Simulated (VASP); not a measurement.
The system is Ni.

```
CELL_PARAMETERS angstrom
0.00000 1.67703 1.67703
1.67703 0.00000 1.67703
1.67703 1.67703 0.00000
ATOMIC_POSITIONS crystal
Ni 0.00000 0.00000 0.00000
```

Base run:

* Program: VASP 6.6.1
* Functional: LDA
* Potentials or basis: VASP PAW LDA potentials, release 64 (Ni)
* Cutoff: 520 eV
* k mesh: 24 × 24 × 24
* Occupations: gaussian, width 0.15 eV
* Spin: collinear spin, ferromagnetic start
* Starting moments: [0.25] μB
* Fixed moment: 0.25 μB

Its results: pressure 17.0 GPa; site moments Ni +0.25 μB.

Question: The run is repeated on the same cell with these changes: fixed moment from 0.25 μB to 1 μB; moments at the start from [0.25] to [1.0]. What comes out?

Answer: Pressure 23.3 GPa; site moments Ni +0.98 μB.

Caveats: the cell stands under pressure; the total moment is fixed, so each spin has its own Fermi level and the state may be an excited one.

Run times: of two timed runs behind this (LDA single point), the shorter took 64 s of wall time and the longer 68 s, on one MPI rank of Intel Xeon Platinum 8488C (Sapphire Rapids). Launch command: `mpirun -np 1 vasp_std > vasp.out`. The hosts were shared with other jobs, which can slow a run.
